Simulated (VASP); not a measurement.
# Ba (P6_3/mmc) in VASP: a series of runs

Ba is run at these levels: PBEsol; tasks: single point.

Program: VASP 6.6.1. These are calculated values, not measurements. Logs are shortened: lines on timing, memory, paths and dates and some standing lists are left out, and cuts for length are marked.

**1. The cell of the first run**

Symmetry: P6_3/mmc, No. 194, hexagonal system. The conventional cell has a = 4.326 Å, b = 4.326 Å, c = 7.097 Å, α = 90.00°, β = 90.00°, γ = 120.00°. Ba (site symmetry -6m2) has 12 Ba at 4.33 to 4.34 Å within 5.7 Å.

This isn't the form of Ba at room conditions, which is bcc.

**2. Single point, PBEsol**

File INCAR:

```
SYSTEM = Ba
ALGO = Normal
EDIFF = 1E-6
ENCUT = 500
GGA = PS
GGA_COMPAT = .FALSE.
ISIF = 2
ISMEAR = 0
LASPH = .TRUE.
LCHARG = .TRUE.
LELF = .TRUE.
LREAL = .FALSE.
LVHAR = .TRUE.
LWAVE = .FALSE.
NBANDS = 17
NELM = 120
PREC = Accurate
SIGMA = 0.1
```

File KPOINTS:

```
k-points
0
G
  12 12 6
  0 0 0
```

File POSCAR:

```
Ba
1.0
    4.3264326018      0.0000000000      0.0000000000
   -2.1632163009      3.7468005409      0.0000000000
    0.0000000000      0.0000000000      7.0972921373
Ba
2
Direct
    0.3333333333      0.6666666667      0.2500000000
    0.6666666667      0.3333333333      0.7500000000
```

Potentials or basis: VASP PAW PBE potentials, release 64 (Ba_sv).

On the command line:

```console
$ cat potpaw_PBE.64/Ba_sv/POTCAR > POTCAR
$ mpirun -np 1 vasp_std > vasp.out
```

OUTCAR:

```text
SYSTEM = Ba
   EDIFF = 1E-6
   ENCUT = 500
   GGA = PS
   ISIF = 2
   ISMEAR = 0
   LASPH = .TRUE.
   LREAL = .FALSE.
   NELM = 120
   PREC = Accurate

 ion  position               nearest neighbor table
   1  0.333  0.667  0.250-   2 4.34   2 4.34   2 4.34   2 4.34   2 4.34   2 4.34
   2  0.667  0.333  0.750-   1 4.34   1 4.34   1 4.34   1 4.34   1 4.34   1 4.34

  LATTYP: Found a hexagonal cell.
 ALAT       =     4.3264326018
 C/A-ratio  =     1.6404490236

  Lattice vectors:

 A1 = (   4.3264326018,   0.0000000000,   0.0000000000)
 A2 = (  -2.1632163009,   3.7468005409,   0.0000000000)
 A3 = (   0.0000000000,   0.0000000000,   7.0972921373)

Analysis of symmetry for initial positions (statically):
=====================================================================
 Subroutine PRICEL returns:
 Original cell was already a primitive cell.

 Routine SETGRP: Setting up the symmetry group for a
 hexagonal supercell.

 Subroutine GETGRP returns: Found 24 space group operations
 (whereof 12 operations were pure point group operations)
 out of a pool of 24 trial point group operations.

The static configuration has the point symmetry D_3d.
 The point group associated with its full space group is D_6h.

Analysis of symmetry for dynamics (positions and initial velocities):
=====================================================================
 Subroutine PRICEL returns:
 Original cell was already a primitive cell.

 Routine SETGRP: Setting up the symmetry group for a
 hexagonal supercell.

 Subroutine GETGRP returns: Found 24 space group operations
 (whereof 12 operations were pure point group operations)
 out of a pool of 24 trial point group operations.

The dynamic configuration has the point symmetry D_3d.
 The point group associated with its full space group is D_6h.

 Subroutine INISYM returns: Found 24 space group operations
 (whereof 12 operations are pure point group operations),
 and found     1 'primitive' translations

----------------------------------------------------------------------------------------

                                     Primitive cell

  volume of cell :     115.0491

  direct lattice vectors                    reciprocal lattice vectors
     4.326432602  0.000000000  0.000000000     0.231137312  0.133447189  0.000000000
    -2.163216301  3.746800541  0.000000000     0.000000000  0.266894378  0.000000000
     0.000000000  0.000000000  7.097292137     0.000000000  0.000000000  0.140898808

  length of vectors
     4.326432602  4.326432602  7.097292137     0.266894378  0.266894378  0.140898808

  position of ions in fractional coordinates (direct lattice)
     0.333333333  0.666666667  0.250000000
     0.666666667  0.333333333  0.750000000

  ion indices of the primitive-cell ions
   primitive index   ion index
                 1           1
                 2           2

----------------------------------------------------------------------------------------

 KPOINTS: k-points

Automatic generation of k-mesh.
 Grid dimensions read from file:
 generate k-points for:   12   12    6

 Generating k-lattice:

  Cartesian coordinates                     Fractional coordinates (reciprocal lattice)
     0.019261443  0.011120599  0.000000000     0.083333333  0.000000000  0.000000000
     0.000000000  0.022241198  0.000000000     0.000000000  0.083333333  0.000000000
     0.000000000  0.000000000  0.023483135     0.000000000  0.000000000  0.166666667

  Length of vectors
     0.022241198  0.022241198  0.023483135

  Shift w.r.t. Gamma in fractional coordinates (k-lattice)
     0.000000000  0.000000000  0.000000000

 Subroutine IBZKPT returns following result:
 ===========================================

 Found     76 irreducible k-points:

 Following reciprocal coordinates:
            Coordinates               Weight
  0.000000  0.000000  0.000000      1.000000
  0.083333  0.000000  0.000000      6.000000
  0.166667  0.000000  0.000000      6.000000
  0.250000  0.000000  0.000000      6.000000
  0.333333  0.000000  0.000000      6.000000
  0.416667 -0.000000  0.000000      6.000000
[... 16 lines left out ...]
  0.250000  0.000000  0.166667     12.000000
  0.333333  0.000000  0.166667     12.000000
 [... further k-points ...]
   k-points           NKPTS =     76   k-points in BZ     NKDIM =     76   number of bands    NBANDS=     17
   number of dos      NEDOS =    301   number of ions     NIONS =      2
   total plane-waves  NPLWV =  55296
   dimension x,y,z NGX =    32 NGY =   32 NGZ =   54
   dimension x,y,z NGXF=    64 NGYF=   64 NGZF=  108
   ions per type =               2
   NGX,Y,Z   is equivalent  to a cutoff of  12.30, 12.30, 12.65 a.u.
   NGXF,Y,Z  is equivalent  to a cutoff of  24.59, 24.59, 25.30 a.u.
 SYSTEM =  Ba
   PREC   = accura    normal or accurate (medium, high low for compatibility)
   ISTART =      0    job   : 0-new  1-cont  2-samecut
   ICHARG =      2    charge: 1-file 2-atom 10-const
   ISPIN  =      1    spin polarized calculation?
   LNONCOLLINEAR =      F non collinear calculations
   LSORBIT =      F    spin-orbit coupling
   LASPH  =      T    aspherical Exc in radial PAW
   ENCUT  =  500.0 eV  36.75 Ry    6.06 a.u.   7.89  7.89 12.94*2*pi/ulx,y,z
   NELM   =    120;   NELMIN=  2; NELMDL= -5     # of ELM steps
   EDIFF  = 0.1E-05   stopping-criterion for ELM
   LREAL  =      F    real-space projection
   EDIFFG = 0.1E-04   stopping-criterion for IOM
   NSW    =      0    number of steps for IOM
   IBRION =     -1    ionic relax: 0-MD 1-quasi-New 2-CG
   NFREE  =      0    steps in history (QN), initial steepest desc. (CG)
   ISIF   =      2    stress and relaxation
   ISYM   =      2    0-nonsym 1-usesym 2-fastsym
   POTIM  = 0.5000    time-step for ionic-motion
   TEBEG  =    0.0;   TEEND  =   0.0 temperature during run
   PSTRESS=    0.0 pullay stress
   NELECT =      20.0000    total number of electrons
   NUPDOWN=      -1.0000    fix difference up-down
   EMIN   =  10.00;   EMAX   =-10.00  energy-range for DOS
   EFERMI =   0.00;   METHOD = LEGACY
   ISMEAR =     0;   SIGMA  =   0.10  broadening in eV -4-tet -1-fermi 0-gaus
   EFERMI_NEDOS =   21; number of points for ismear=-14 and -15
   IALGO  =     38    algorithm
   IMIX   =      4    mixing-type and parameters
     AMIX     =   0.40;   BMIX     =  1.00
     AMIX_MAG =   1.60;   BMIX_MAG =  1.00
  volume/ion in A,a.u.               =      57.52       388.19
  Fermi-wavevector in a.u.,A,eV,Ry     =   0.913672  1.726590 11.358102  0.834797
  Thomas-Fermi vector in A             =   2.038211
   LORBIT       =      0    0 simple, 1 ext, 2 COOP (PROOUT), +10 PAW based schemes
   GGA     = PS    functional components
   LHFCALC =     F    Hartree Fock is set to
   AEXX    =    0.0000 exact exchange contribution
   IVDW    =     0    specifies the selected vdW correction
   LEPSILON=     F    determine dielectric tensor
   LRPA    =     F    only Hartree local field effects (RPA)
 non-spin polarized calculation
 Gauss-broadening in eV      SIGMA  =   0.10
  energy-cutoff  :      500.00
  volume of cell :      115.05
 maximum number of plane-waves:      2952
 NGX is ok and might be reduce to    32

 number of electron      19.9999999 magnetization

 Free energy of the ion-electron system (eV)
  ---------------------------------------------------
  ext. energy  EPLUGINS =         0.00000000
  ---------------------------------------------------
  free energy    TOTEN  =        -4.28067295 eV

  energy without entropy =       -4.26552861  energy(sigma->0) =       -4.27310078

 E-fermi :   1.8598     XC(G=0):  -7.8066

 val. band max:        1.8393964565   @ k =   0.3333   0.2500   0.3333
 cond. band min:       1.8712733154   @ k =   0.1667   0.1667   0.1667
 fundamental gap:      0.0318768589
 Fermi energy:         1.8597893577

 k-point     1 :       0.0000    0.0000    0.0000
  band No.  band energies     occupation
      1     -26.8461      2.00000
      2     -26.7868      2.00000
      3     -12.3397      2.00000
      4     -11.8000      2.00000
      5     -11.8000      2.00000
      6     -11.7227      2.00000
[... 9 lines left out ...]
     16       4.1752      0.00000
     17       4.7656      0.00000

 k-point     2 :       0.0833    0.0000    0.0000
  band No.  band energies     occupation
      1     -26.8425      2.00000
      2     -26.7850      2.00000
      3     -12.3261      2.00000
      4     -11.8339      2.00000
      5     -11.8104      2.00000
      6     -11.7563      2.00000
[... 9 lines left out ...]
     16       4.2921      0.00000
     17       4.5510      0.00000

 k-point     3 :       0.1667    0.0000    0.0000
  band No.  band energies     occupation
      1     -26.8325      2.00000
      2     -26.7802      2.00000
      3     -12.2870      2.00000
      4     -11.9260      2.00000
      5     -11.8496      2.00000
      6     -11.8379      2.00000
[... 9 lines left out ...]
     16       4.2318      0.00000
     17       4.3407      0.00000

 k-point     4 :       0.2500    0.0000    0.0000
  band No.  band energies     occupation
      1     -26.8183      2.00000
      2     -26.7740      2.00000
      3     -12.2282      2.00000
      4     -12.0504      2.00000
      5     -11.9701      2.00000
      6     -11.8737      2.00000
[... 9 lines left out ...]
     16       4.6740      0.00000
     17       4.7601      0.00000
[... 343 lines left out ...]
      1     -26.8290      2.00000
      2     -26.7837      2.00000
      3     -12.2584      2.00000
      4     -11.9169      2.00000
      5     -11.8752      2.00000
      6     -11.8314      2.00000
[... 9 lines left out ...]
     16       4.4192      0.00000
     17       4.7518      0.00000

 k-point    23 :       0.2500    0.0000    0.1667
  band No.  band energies     occupation
      1     -26.8153      2.00000
      2     -26.7770      2.00000
      3     -12.2188      2.00000
      4     -12.0315      2.00000
      5     -11.9884      2.00000
      6     -11.8663      2.00000
[... 9 lines left out ...]
     16       4.7977      0.00000
     17       4.8590      0.00000

 k-point    24 :       0.3333    0.0000    0.1667
  band No.  band energies     occupation
      1     -26.8007      2.00000
      2     -26.7711      2.00000
      3     -12.2220      2.00000
      4     -12.1224      2.00000
      5     -12.0664      2.00000
      6     -11.8998      2.00000
[... 9 lines left out ...]
     16       5.3236      0.00000
     17       5.4615      0.00000

 [... further k-points ...]
[... 5 lines left out ...]
  --------------------------------------------------------------------------------------
  -------------------------------------------------------------------------------------
  Total        0.1207173      0.1207173      0.0560720      0.0000000      0.0000000      0.0000000
  in kB        1.6811128      1.6811128      0.7808601      0.0000000      0.0000000      0.0000000
  external PRESSURE =       1.3810286 kB  Pullay stress =       0.0000000 kB

 VOLUME and BASIS-vectors are now :
 -----------------------------------------------------------------------------
  energy-cutoff  :      500.00
  volume of cell :      115.05
      direct lattice vectors                 reciprocal lattice vectors
     4.326432602  0.000000000  0.000000000     0.231137312  0.133447189  0.000000000
    -2.163216301  3.746800541  0.000000000     0.000000000  0.266894378  0.000000000
     0.000000000  0.000000000  7.097292137     0.000000000  0.000000000  0.140898808

 POSITION                                       TOTAL-FORCE (eV/Angst)
 -----------------------------------------------------------------------------------
     -0.00000      2.49787      1.77432         0.000000      0.000000      0.000000
      2.16322      1.24893      5.32297        -0.000000      0.000000      0.000000
 -----------------------------------------------------------------------------------
    total drift:                               -0.000000      0.000000     -0.000000

  FREE ENERGIE OF THE ION-ELECTRON SYSTEM (eV)
  ---------------------------------------------------
  free  energy   TOTEN  =        -4.2806729509 eV

  energy  without entropy=       -4.2655286096  energy(sigma->0) =       -4.27310078
```

Wall time 60 s (1 thread of Intel Xeon 8481C, shared host); peak memory 0.29 GiB.

What came out:

```
Free energy            : -4.2807 eV
Pressure               : 0.1 GPa
Band gap on the k mesh : zero (bands 10 and 11 overlap by 0.46 eV)
```

Stress tensor (GPa, compression positive):
```
0.17 0.00 0.00
0.00 0.17 0.00
0.00 0.00 0.08
```

Caveat: the PAW data sets were made with another functional, which shifts forces and pressure a little; spin-orbit coupling is left out, which moves the levels of the heavy elements.

**3. Single point, PBEsol**

This run uses another cell than the first one, of 64.57 Å³/atom.

File INCAR:

```
SYSTEM = Ba
PREC = Accurate
ENCUT = 500
EDIFF = 1E-6
ISMEAR = 0
SIGMA = 0.1
LREAL = .FALSE.
LASPH = .TRUE.
NELM = 120
ALGO = Normal
ISIF = 2
LWAVE = .FALSE.
LCHARG = .FALSE.
GGA = PS
NBANDS = 17
GGA_COMPAT = .FALSE.
```

File KPOINTS:

```
Automatic mesh
0
G
  6 6 4
  0 0 0
```

File POSCAR:

```
Ba
1.0
    4.4969174235      0.0000000000      0.0000000000
   -2.2484587118      3.8944447275      0.0000000000
    0.0000000000      0.0000000000      7.3743914187
Ba
2
Direct
    0.3333333333      0.6666666667      0.2500000000
    0.6666666667      0.3333333333      0.7500000000
```

Potentials or basis: VASP PAW PBE potentials, release 64 (Ba_sv).

On the command line:

```console
$ cat potpaw_PBE.64/Ba_sv/POTCAR > POTCAR
$ mpirun -np 1 vasp_std > vasp.out
```

Run time: 39 s. Hardware: 1 thread of Intel Xeon (Emerald Rapids), shared host; peak memory 0.25 GiB.

Results (log left out):

- Free energy: -4.2426 eV
- Pressure: -0.8 GPa
- Band gap on the k mesh: zero (bands 10 and 11 overlap by 0.29 eV)

Stress tensor (GPa, compression positive):
```
-0.80  0.00  0.00
 0.00 -0.80  0.00
 0.00  0.00 -0.68
```

Levels at points of the mesh, in eV from the Fermi level:
```csv
k point,band 8,band 9,band 10,band 11,band 12,band 13
"(0.00, 0.00, 0.00)",-13.88,-2.81,-1.00,0.97,1.67,1.71
"(0.50, 0.00, 0.00)",-13.94,-0.77,-0.44,-0.20,0.52,1.30
"(0.00, 0.00, 0.50)",-13.91,-1.88,-1.88,0.96,0.96,1.70
"(0.50, 0.00, 0.50)",-13.99,-0.78,-0.78,0.41,0.41,1.45
```

Caveat: the PAW data sets were made with another functional, which shifts forces and pressure a little; spin-orbit coupling is left out, which moves the levels of the heavy elements.

The gap in the log of VASP goes by the Fermi energy; the results here count the filled bands.